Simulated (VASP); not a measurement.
# CdSe4 (P2_1/c) in VASP: single point with PBE

Aim: the single point of CdSe4 with PBE.

All numbers are computed with VASP 6.6.1; they aren't measurements. Logs are shortened: lines on timing, memory, paths and dates and some standing lists are left out, and cuts for length are marked.

## Step 1: The cell of the first run

The structure is monoclinic, space group P2_1/c (No. 14). Conventional cell: a = 6.460 Å, b = 5.575 Å, c = 8.672 Å, α = 90.00°, β = 103.45°, γ = 90.00°. Cd (site symmetry -1) has 6 Se at 2.61 to 3.40 Å within 3.4 Å. Se (site symmetry 1) has 2 Se at 2.37 to 2.45 Å within 3.1 Å. Within 3.2 Å of Se (site symmetry 1) lie 1 Se at 2.37 Å and 2 Cd at 2.61 to 3.11 Å.

## Step 2: Single point, PBE

Contents of INCAR:

```
PREC     = Accurate       # precision mode
ENCUT    = 520            # plane-wave cutoff, eV
EDIFF    = 1E-6           # SCF threshold, eV
ISMEAR   = 0              # smearing method
SIGMA    = 0.2            # smearing width, eV
LREAL    = False          # projectors in reciprocal space
LASPH    = True           # aspherical terms in the spheres
NELM     = 100            # most SCF steps
ALGO     = Normal         # electronic algorithm
ISIF     = 2              # what is computed and relaxed
LWAVE    = False          # write WAVECAR
LCHARG   = False          # write CHGCAR
GGA      = PE             # functional
NBANDS   = 47             # bands
```

Contents of KPOINTS:

```
regular mesh
0
Gamma
  3 3 2
```

Contents of POSCAR:

```
CdSe4
1.0
    6.4559710663      0.0000000000     -0.2226848359
    0.0000000000      5.5745126815      0.0000000000
   -1.7252331695      0.0000000000      8.4988537908
Cd Se
2 8
Direct
    0.0000000000      0.5000000000      0.5000000000
    0.0000000000      0.0000000000      0.0000000000
    0.6627976360      0.4203459414      0.0860190598
    0.3372023640      0.5796540586      0.9139809402
    0.1953017784      0.2094795298      0.8045850462
    0.8046982216      0.7905204702      0.1954149538
    0.3372023640      0.9203459414      0.4139809402
    0.6627976360      0.0796540586      0.5860190598
    0.8046982216      0.7094795298      0.6954149538
    0.1953017784      0.2905204702      0.3045850462
```

Potentials or basis: VASP PAW PBE potentials, release 64 (Cd, Se).

Launch:

```bash
$ cat potpaw_PBE.64/Cd/POTCAR potpaw_PBE.64/Se/POTCAR > POTCAR
$ mpirun -np 1 vasp_std > vasp.out
```

OUTCAR:

```text
PREC = Accurate
   ENCUT = 520
   EDIFF = 1E-6
   ISMEAR = 0
   LREAL = False
   LASPH = True
   NELM = 100
   ISIF = 2
   GGA = PE

 ion  position               nearest neighbor table
   1  0.000  0.500  0.500-   9 2.61  10 2.61   5 3.11   6 3.11
   2  0.000  0.000  0.000-   5 2.61   6 2.61   9 3.11  10 3.11
   3  0.663  0.420  0.086-   6 2.37   4 2.45
   4  0.337  0.580  0.914-   5 2.37   3 2.45
   5  0.195  0.209  0.805-   4 2.37   2 2.61   1 3.11
   6  0.805  0.791  0.195-   3 2.37   2 2.61   1 3.11
   7  0.337  0.920  0.414-  10 2.37   8 2.45
   8  0.663  0.080  0.586-   9 2.37   7 2.45
   9  0.805  0.709  0.695-   8 2.37   1 2.61   2 3.11
  10  0.195  0.291  0.305-   7 2.37   1 2.61   2 3.11

  LATTYP: Found a simple monoclinic cell.
 ALAT       =     6.4598104419
 B/A-ratio  =     0.8629529816
 C/A-ratio  =     1.3424842532
 COS(beta)  =    -0.2326035691

  Lattice vectors:

 A1 = (   6.4559710663,   0.0000000000,  -0.2226848359)
 A2 = (   0.0000000000,   5.5745126815,   0.0000000000)
 A3 = (  -1.7252331695,   0.0000000000,   8.4988537908)

Analysis of symmetry for initial positions (statically):
=====================================================================
 Subroutine PRICEL returns:
 Original cell was already a primitive cell.

 Routine SETGRP: Setting up the symmetry group for a
 simple monoclinic supercell.

 Subroutine GETGRP returns: Found  4 space group operations
 (whereof  2 operations were pure point group operations)
 out of a pool of  4 trial point group operations.

The static configuration has the point symmetry S_2 .
 The point group associated with its full space group is C_2h.

Analysis of symmetry for dynamics (positions and initial velocities):
=====================================================================
 Subroutine PRICEL returns:
 Original cell was already a primitive cell.

 Routine SETGRP: Setting up the symmetry group for a
 simple monoclinic supercell.

 Subroutine GETGRP returns: Found  4 space group operations
 (whereof  2 operations were pure point group operations)
 out of a pool of  4 trial point group operations.

The dynamic configuration has the point symmetry S_2 .
 The point group associated with its full space group is C_2h.

 Subroutine INISYM returns: Found  4 space group operations
 (whereof  2 operations are pure point group operations),
[... 100 lines left out ...]
   NFREE  =      0    steps in history (QN), initial steepest desc. (CG)
   ISIF   =      2    stress and relaxation
   ISYM   =      2    0-nonsym 1-usesym 2-fastsym
   POTIM  = 0.5000    time-step for ionic-motion
   TEBEG  =    0.0;   TEEND  =   0.0 temperature during run
   PSTRESS=    0.0 pullay stress
   NELECT =      72.0000    total number of electrons
   NUPDOWN=      -1.0000    fix difference up-down
   EMIN   =  10.00;   EMAX   =-10.00  energy-range for DOS
   EFERMI =   0.00;   METHOD = LEGACY
   ISMEAR =     0;   SIGMA  =   0.20  broadening in eV -4-tet -1-fermi 0-gaus
   EFERMI_NEDOS =   21; number of points for ismear=-14 and -15
   IALGO  =     38    algorithm
   IMIX   =      4    mixing-type and parameters
     AMIX     =   0.40;   BMIX     =  1.00
     AMIX_MAG =   1.60;   BMIX_MAG =  1.00
  volume/ion in A,a.u.               =      30.37       204.96
  Fermi-wavevector in a.u.,A,eV,Ry     =   1.013195  1.914662 13.967266  1.026565
  Thomas-Fermi vector in A             =   2.146350
   LORBIT       =      0    0 simple, 1 ext, 2 COOP (PROOUT), +10 PAW based schemes
   GGA     = PE    functional components
   LHFCALC =     F    Hartree Fock is set to
   AEXX    =    0.0000 exact exchange contribution
   IVDW    =     0    specifies the selected vdW correction
   LEPSILON=     F    determine dielectric tensor
   LRPA    =     F    only Hartree local field effects (RPA)
 non-spin polarized calculation
 Gauss-broadening in eV      SIGMA  =   0.20
  energy-cutoff  :      520.00
  volume of cell :      303.72
 maximum number of plane-waves:      8205
   NGX = 25   NGY = 21   NGZ = 33

 number of electron      72.0000020 magnetization

 Free energy of the ion-electron system (eV)
  ---------------------------------------------------
  ext. energy  EPLUGINS =         0.00000000
  ---------------------------------------------------
  free energy    TOTEN  =       -30.14145162 eV

  energy without entropy =      -30.14035856  energy(sigma->0) =      -30.14090509

 E-fermi :   1.8730     XC(G=0):  -8.4379

 val. band max:        1.4642016012   @ k =  -0.0000   0.0000   0.5000
 cond. band min:       2.1936539336   @ k =   0.0000   0.0000   0.0000
 fundamental gap:      0.7294523324
 Fermi energy:         1.8729721282

 k-point     1 :       0.0000    0.0000    0.0000
  band No.  band energies     occupation
      1     -13.5785      2.00000
      2     -13.2833      2.00000
      3     -12.4165      2.00000
      4     -12.1147      2.00000
      5     -10.5062      2.00000
      6     -10.4508      2.00000
[... 389 lines left out ...]
     46       5.7495      0.00000
     47       6.7906      0.00000

------------------------ aborting loop because EDIFF is reached ----------------------------------------

  FORCE on cell =-STRESS in cart. coord.  units (eV):
  Direction    XX          YY          ZZ          XY          YZ          ZX
  --------------------------------------------------------------------------------------
  -------------------------------------------------------------------------------------
  Total        0.1139853     -0.1497056     -0.5011048      0.0000000      0.0000000     -0.5284205
  in kB        0.6012874     -0.7897168     -2.6433941      0.0000000      0.0000000     -2.7874881
  external PRESSURE =      -0.9439412 kB  Pullay stress =       0.0000000 kB

 VOLUME and BASIS-vectors are now :
 -----------------------------------------------------------------------------
  energy-cutoff  :      520.00
  volume of cell :      303.72
      direct lattice vectors                 reciprocal lattice vectors
     6.455971066  0.000000000 -0.222684836     0.155987577  0.000000000  0.031664851
     0.000000000  5.574512681  0.000000000     0.000000000  0.179387878  0.000000000
    -1.725233170  0.000000000  8.498853791     0.004087147  0.000000000  0.118492600

 POSITION                                       TOTAL-FORCE (eV/Angst)
 -----------------------------------------------------------------------------------
     -0.86262      2.78726      4.24943        -0.000000     -0.000000      0.000000
      0.00000      0.00000      0.00000        -0.000000     -0.000000      0.000000
      4.13060      2.34322      0.58347        -0.015275      0.023161     -0.028725
      0.60014      3.23129      7.69270         0.015275     -0.023161      0.028725
     -0.12723      1.16775      6.79456         0.031387     -0.003341     -0.004252
      4.85797      4.40677      1.48161        -0.031387      0.003341      0.004252
      1.46276      5.13048      3.44327         0.015275      0.023161      0.028725
      3.26798      0.44403      4.83290        -0.015275     -0.023161     -0.028725
      3.99536      3.95500      5.73104        -0.031387     -0.003341      0.004252
      0.73538      1.61951      2.54513         0.031387      0.003341     -0.004252
 -----------------------------------------------------------------------------------
    total drift:                                0.000000     -0.000000      0.000000

  FREE ENERGIE OF THE ION-ELECTRON SYSTEM (eV)
  ---------------------------------------------------
  free  energy   TOTEN  =       -30.1414516211 eV

  energy  without entropy=      -30.1403585621  energy(sigma->0) =      -30.14090509
```

stdout:

```text
POSCAR found type information on POSCAR CdSe
 POSCAR found :  2 types and      10 ions
 scaLAPACK will be used
 LDA part: xc-table for (Slater+PW92), standard interpolation
 POSCAR, INCAR and KPOINTS ok, starting setup
 FFT: planning ... GRIDC
 FFT: planning ... GRID_SOFT
 FFT: planning ... GRID
 WAVECAR not read
 entering main loop
```

It took 66 s on 1 thread of AMD EPYC 9R45 (Zen 5), shared host; peak memory 0.33 GiB.

What came out:

```
Free energy            : -30.1415 eV
Pressure               : -0.1 GPa
Largest force          : 0.040 eV/Å
Band gap on the k mesh : 0.73 eV (least direct gap 0.75 eV)
```

Forces on the atoms (eV/Å):
```
Cd   0.000  0.000  0.000
Cd   0.000  0.000  0.000
Se  -0.015  0.023 -0.029
Se   0.015 -0.023  0.029
Se   0.031 -0.003 -0.004
Se  -0.031  0.003  0.004
Se   0.015  0.023  0.029
Se  -0.015 -0.023 -0.029
Se  -0.031 -0.003  0.004
Se   0.031  0.003 -0.004
```

Caveat: semilocal functionals underestimate gaps, and a narrow one can read as zero. A k mesh can miss the band edges.
